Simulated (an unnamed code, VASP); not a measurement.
# Pt: VASP beside the unnamed code

```
Pt
1.0
     0.00000    1.94677    1.94677
     1.94677    0.00000    1.94677
     1.94677    1.94677    0.00000
Pt
1
Cartesian
  0.0000 0.0000 0.0000
```

Alike in both runs: task single point; functional LDA; k mesh 20 × 20 × 20; occupations gaussian, width 0.15 eV; no spin polarisation.

|  | VASP | unnamed code |
| --- | --- | --- |
| version | VASP 6.6.1 | unnamed code |
| potentials or method | VASP PAW LDA potentials, release 64 (Pt), cutoff 520 eV | scalar-relativistic, plane waves, PAW |
| valence electrons in the cell | 10 | 18 |

The unnamed code gave:

* gap on the k mesh at the Fermi level (eV): none
* pressure (GPa): 0.1

Question: What did VASP give for the same quantities?

Answer: gap on the k mesh at the Fermi level (eV): none; pressure (GPa): 0.9.

LDA's correlation is that of Perdew and Zunger in VASP and of Perdew and Wang (1992) in the unnamed code. A gap of «none» marks a metal or a gap that the smearing closes. VASP's potentials hold 10 valence electrons a cell and the unnamed code's 18, so a difference there can come from the potentials and not from the codes.

Neither program's run includes spin-orbit coupling.

Run times:

|  | VASP | unnamed code |
| --- | --- | --- |
| wall time | not given | 2.1 s |
| run on | 1 core | 1 thread |
| processor | Intel Xeon 6975P-C (Granite Rapids) | Intel Xeon 6975P-C (Granite Rapids) |
| launch command | `mpirun -np 1 vasp_std > vasp.out` | `dft run input.yaml --threads 1 --pin off --max-ram 2048MiB --backend cpu --events-out ev --progress --plain --runs-dir out` |

Each time is that of a single run on a shared host, so it is rough. A time includes anything else that the run computed. The unnamed code was a development build. These times show the scale of the cost.
